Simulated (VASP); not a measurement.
# Sb2H (R-3m) in VASP: further runs, part 2 of 2

VASP 6.6.1. The steps go on from the part before.

### 3 Single point, r2SCAN

This run uses another cell than the first one, of 22.91 Å³/atom.

Input file POSCAR:

```
Sb2H
1.0
    2.1640822150      1.2494334494      4.2371774356
   -2.1640822150      1.2494334494      4.2371774356
    0.0000000000     -2.4988668987      4.2371774356
Sb H
2 1
Direct
    0.2232754734      0.2232754734      0.2232754734
    0.7767245266      0.7767245266      0.7767245266
    0.5000000000      0.5000000000      0.5000000000
```

Input file INCAR.step1:

```
SYSTEM = Sb2H
PREC = Accurate
ENCUT = 520
ISMEAR = 0
SIGMA = 0.1
LREAL = .FALSE.
LASPH = .TRUE.
NELM = 60
NBANDS = 12
GGA = PE
ALGO = Normal
EDIFF = 1E-4
LWAVE = .TRUE.
LCHARG = .FALSE.
```

Input file INCAR.step2:

```
SYSTEM = Sb2H
PREC = Accurate
ENCUT = 520
EDIFF = 1E-6
ISMEAR = 0
SIGMA = 0.1
LREAL = .FALSE.
LASPH = .TRUE.
NELM = 60
ALGO = Normal
ISIF = 2
LWAVE = .FALSE.
LCHARG = .FALSE.
METAGGA = R2SCAN
LMIXTAU = .TRUE.
NBANDS = 12
ISTART = 1
```

Input file KPOINTS:

```
Automatic mesh
0
G
  12 12 12
  0 0 0
```

Potentials or basis: VASP PAW PBE potentials, release 64 (Sb, H).

Started as:

```sh
$ cat potpaw_PBE.64/Sb/POTCAR potpaw_PBE.64/H/POTCAR > POTCAR
$ cp INCAR.step1 INCAR
$ mpirun -np 1 vasp_std > vasp.out
$ cp INCAR.step2 INCAR
$ mpirun -np 1 vasp_std > vasp.out
```

OUTCAR:

```text
SYSTEM = Sb2H
   PREC = Accurate
   ENCUT = 520
   EDIFF = 1E-6
   ISMEAR = 0
   LREAL = .FALSE.
   LASPH = .TRUE.
   NELM = 60
   ISIF = 2
   METAGGA = R2SCAN
   ISTART = 1

 ion  position               nearest neighbor table
   1  0.223  0.223  0.223-   2 2.88   2 2.88   2 2.88   2 3.75   2 3.75   2 3.75
   2  0.777  0.777  0.777-   1 2.88   1 2.88   1 2.88   1 3.75   1 3.75   1 3.75
   3  0.500  0.500  0.500-

  LATTYP: Found a trigonal (rhomboedric) cell.
 ALAT       =     4.9191471210
 COS(alpha) =     0.6129225384

  Lattice vectors:

 A1 = (   2.1640822150,   1.2494334494,   4.2371774356)
 A2 = (  -2.1640822150,   1.2494334494,   4.2371774356)
 A3 = (   0.0000000000,  -2.4988668987,   4.2371774356)

Analysis of symmetry for initial positions (statically):
=====================================================================
 Subroutine PRICEL returns:
 Original cell was already a primitive cell.

 Routine SETGRP: Setting up the symmetry group for a
 trigonal (rhombohedral) supercell.

 Subroutine GETGRP returns: Found 12 space group operations
 (whereof 12 operations were pure point group operations)
 out of a pool of 12 trial point group operations.

The static configuration has the point symmetry D_3d.

Analysis of symmetry for dynamics (positions and initial velocities):
=====================================================================
 Subroutine PRICEL returns:
 Original cell was already a primitive cell.

 Routine SETGRP: Setting up the symmetry group for a
 trigonal (rhombohedral) supercell.

 Subroutine GETGRP returns: Found 12 space group operations
 (whereof 12 operations were pure point group operations)
 out of a pool of 12 trial point group operations.

The dynamic configuration has the point symmetry D_3d.

 Subroutine INISYM returns: Found 12 space group operations
 (whereof 12 operations are pure point group operations),
 and found     1 'primitive' translations

----------------------------------------------------------------------------------------

                                     Primitive cell

  volume of cell :      68.7408

  direct lattice vectors                    reciprocal lattice vectors
     2.164082215  1.249433449  4.237177436     0.231044827  0.133393793  0.078668722
    -2.164082215  1.249433449  4.237177436    -0.231044827  0.133393793  0.078668722
     0.000000000 -2.498866899  4.237177436     0.000000000 -0.266787586  0.078668722

  length of vectors
     4.919147121  4.919147121  4.919147121     0.278144537  0.278144537  0.278144537

  position of ions in fractional coordinates (direct lattice)
     0.223275473  0.223275473  0.223275473
     0.776724527  0.776724527  0.776724527
     0.500000000  0.500000000  0.500000000

  ion indices of the primitive-cell ions
   primitive index   ion index
                 1           1
                 2           2
                 3           3

----------------------------------------------------------------------------------------

 KPOINTS: Automatic mesh

Automatic generation of k-mesh.
 Grid dimensions read from file:
 generate k-points for:   12   12   12
[... 45 lines left out ...]
 [... further k-points ...]
   k-points           NKPTS =    189   k-points in BZ     NKDIM =    189   number of bands    NBANDS=     12
   number of dos      NEDOS =    301   number of ions     NIONS =      3
   total plane-waves  NPLWV =  64000
   dimension x,y,z NGX =    40 NGY =   40 NGZ =   40
   dimension x,y,z NGXF=    80 NGYF=   80 NGZF=   80
   ions per type =               2   1
   NGX,Y,Z   is equivalent  to a cutoff of  13.52, 13.52, 13.52 a.u.
   NGXF,Y,Z  is equivalent  to a cutoff of  27.04, 27.04, 27.04 a.u.
 SYSTEM =  Sb2H
   PREC   = accura    normal or accurate (medium, high low for compatibility)
   ISTART =      1    job   : 0-new  1-cont  2-samecut
   ICHARG =      0    charge: 1-file 2-atom 10-const
   ISPIN  =      1    spin polarized calculation?
   LNONCOLLINEAR =      F non collinear calculations
   LSORBIT =      F    spin-orbit coupling
   LASPH  =      T    aspherical Exc in radial PAW
   ENCUT  =  520.0 eV  38.22 Ry    6.18 a.u.   9.15  9.15  9.15*2*pi/ulx,y,z
   NELM   =     60;   NELMIN=  2; NELMDL=  0     # of ELM steps
   EDIFF  = 0.1E-05   stopping-criterion for ELM
   LREAL  =      F    real-space projection
   EDIFFG = 0.1E-04   stopping-criterion for IOM
   NSW    =      0    number of steps for IOM
   IBRION =     -1    ionic relax: 0-MD 1-quasi-New 2-CG
   NFREE  =      0    steps in history (QN), initial steepest desc. (CG)
   ISIF   =      2    stress and relaxation
   ISYM   =      2    0-nonsym 1-usesym 2-fastsym
   POTIM  = 0.5000    time-step for ionic-motion
   TEBEG  =    0.0;   TEEND  =   0.0 temperature during run
   PSTRESS=    0.0 pullay stress
   NELECT =      11.0000    total number of electrons
   NUPDOWN=      -1.0000    fix difference up-down
   EMIN   =  10.00;   EMAX   =-10.00  energy-range for DOS
   EFERMI =   0.00;   METHOD = LEGACY
   ISMEAR =     0;   SIGMA  =   0.10  broadening in eV -4-tet -1-fermi 0-gaus
   EFERMI_NEDOS =   21; number of points for ismear=-14 and -15
   IALGO  =     38    algorithm
   IMIX   =      4    mixing-type and parameters
     AMIX     =   0.40;   BMIX     =  1.00
     AMIX_MAG =   1.60;   BMIX_MAG =  1.00
  volume/ion in A,a.u.               =      22.91       154.63
  Fermi-wavevector in a.u.,A,eV,Ry     =   0.888793  1.679576 10.747972  0.789954
  Thomas-Fermi vector in A             =   2.010270
   LORBIT       =      0    0 simple, 1 ext, 2 COOP (PROOUT), +10 PAW based schemes
   METAGGA = R2SCAN    functional components
   LHFCALC =     F    Hartree Fock is set to
   AEXX    =    0.0000 exact exchange contribution
   IVDW    =     0    specifies the selected vdW correction
   LEPSILON=     F    determine dielectric tensor
   LRPA    =     F    only Hartree local field effects (RPA)
 non-spin polarized calculation
 Gauss-broadening in eV      SIGMA  =   0.10
  energy-cutoff  :      520.00
  volume of cell :       68.74
 maximum number of plane-waves:      1873
 NGX is ok and might be reduce to    40

 number of electron      11.0000000 magnetization

 Free energy of the ion-electron system (eV)
  ---------------------------------------------------
  ext. energy  EPLUGINS =         0.00000000
  ---------------------------------------------------
  free energy    TOTEN  =       -53.01206696 eV

  energy without entropy =      -53.00309372  energy(sigma->0) =      -53.00758034

 E-fermi :   5.9001     XC(G=0):  -9.6829

 val. band max:        5.8834639635   @ k =  -0.2500   0.1667   0.0000
 cond. band min:       5.9011867134   @ k =   0.5000   0.3333   0.0000
 fundamental gap:      0.0177227499
 Fermi energy:         5.9001331546

 k-point     1 :       0.0000    0.0000    0.0000
  band No.  band energies     occupation
      1      -7.1420      2.00000
      2       0.3571      2.00000
      3       3.6047      2.00000
      4       4.1812      2.00000
      5       4.1812      2.00000
      6       5.1606      2.00000
      7       7.1087      0.00000
      8       7.9316      0.00000
      9       7.9316      0.00000
     10      11.9577      0.00000
     11      11.9577      0.00000
     12      12.1065      0.00000
[... 331 lines left out ...]
 k-point    24 :      -0.4167    0.1667   -0.0000
  band No.  band energies     occupation
      1      -4.5720      2.00000
      2      -3.7181      2.00000
      3       0.5663      2.00000
      4       2.9511      2.00000
      5       4.3091      2.00000
      6       6.0788      0.01151
      7       7.0006      0.00000
      8       8.3070      0.00000
      9       9.8496      0.00000
     10      12.5367      0.00000
     11      13.7073      0.00000
     12      14.8066      0.00000

 [... further k-points ...]

------------------------ aborting loop because EDIFF is reached ----------------------------------------

  FORCE on cell =-STRESS in cart. coord.  units (eV):
  Direction    XX          YY          ZZ          XY          YZ          ZX
  --------------------------------------------------------------------------------------
  -------------------------------------------------------------------------------------
  Total        0.0083450      0.0083450      0.0222121      0.0000000      0.0000000      0.0000000
  in kB        0.1945002      0.1945002      0.5177093      0.0000000      0.0000000      0.0000000
  external PRESSURE =       0.3022366 kB  Pullay stress =       0.0000000 kB

 VOLUME and BASIS-vectors are now :
 -----------------------------------------------------------------------------
  energy-cutoff  :      520.00
  volume of cell :       68.74
      direct lattice vectors                 reciprocal lattice vectors
     2.164082215  1.249433449  4.237177436     0.231044827  0.133393793  0.078668722
    -2.164082215  1.249433449  4.237177436    -0.231044827  0.133393793  0.078668722
     0.000000000 -2.498866899  4.237177436     0.000000000 -0.266787586  0.078668722

 POSITION                                       TOTAL-FORCE (eV/Angst)
 -----------------------------------------------------------------------------------
      0.00000      0.00000      2.83817         0.000000      0.000000      0.040039
      0.00000      0.00000      9.87336         0.000000     -0.000000     -0.040039
      0.00000      0.00000      6.35577        -0.000000     -0.000000      0.000000
 -----------------------------------------------------------------------------------
    total drift:                                0.000000      0.000000     -0.000000

  FREE ENERGIE OF THE ION-ELECTRON SYSTEM (eV)
  ---------------------------------------------------
  free  energy   TOTEN  =       -53.0120669645 eV

  energy  without entropy=      -53.0030937227  energy(sigma->0) =      -53.00758034
```

Wall time 7.6 min (1 thread of Oxide Virtual Turin-like, shared host); peak memory 0.33 GiB.

Results:

```yaml
Free_energy: -53.0121 eV
Pressure: 0.0 GPa
Largest_force: 0.040 eV/Å
Band_gap_on_the_k_mesh: zero (an odd number of electrons rules out a gap without spin polarisation)
```

Forces on the atoms (eV/Å):
```
Sb   0.000  0.000  0.040
Sb   0.000  0.000 -0.040
H    0.000  0.000  0.000
```

Caveat: the PAW data sets were made with another functional, which shifts forces and pressure a little; spin-orbit coupling is left out, which moves the levels of the heavy elements; an odd number of electrons without spin polarisation forces a metal; a magnetic or distorted state may lie lower.
